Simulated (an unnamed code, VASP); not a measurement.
CoBi in VASP and in the unnamed code

```
Co Bi
1.0
     0.00000    2.72265    2.72265
     2.72265    0.00000    2.72265
     2.72265    2.72265    0.00000
Co Bi
1 1
Direct
  0.00000 0.00000 0.00000
  0.50000 0.50000 0.50000
```

Alike in both runs: task single point; functional LDA; k mesh 13 × 13 × 13; occupations fermi-dirac, width 0.05 eV; collinear spin.

|  | VASP | unnamed code |
| --- | --- | --- |
| version | VASP 6.6.1 | unnamed code |
| potentials or method | VASP PAW LDA potentials, release 64 (Co, Bi_d), cutoff 520 eV | all-electron LAPW, scalar-relativistic |

The unnamed code gave:

| Quantity | Value |
| --- | --- |
| gap on the k mesh at the Fermi level (eV) | none |
| pressure (GPa) | -10.1 |
| net moment per atom (μB) | 0.22 |
| size of the moment on the site where the two differ most (μB) | 0.47 |

Task: Which values does VASP return?

Result: gap on the k mesh at the Fermi level (eV): none; pressure (GPa): -10.2; net moment per atom (μB): 0.16; size of the moment on the site where the two differ most (μB): 0.32.

LDA's correlation is that of Perdew and Zunger in VASP and of Perdew and Wang (1992) in the unnamed code. Site moments also hang on the region over which each program counts them. A gap of «none» marks a metal or a gap that the smearing closes. The unnamed code ran all-electron here, and VASP with PAW potentials.

Spin-orbit coupling is off throughout.

Cost of the runs:

- unnamed code: 49 s of wall time on 1 thread (processor not recorded), started by `dft run input.yaml --threads 1 --pin off --max-ram 3072MiB --backend cpu --events-out ev --progress --plain --runs-dir out`.

Each run was timed once on a host shared with other jobs, which can slow it. A run may also have computed things that aren't shown. The unnamed code was a development build. These times show the scale of the cost.
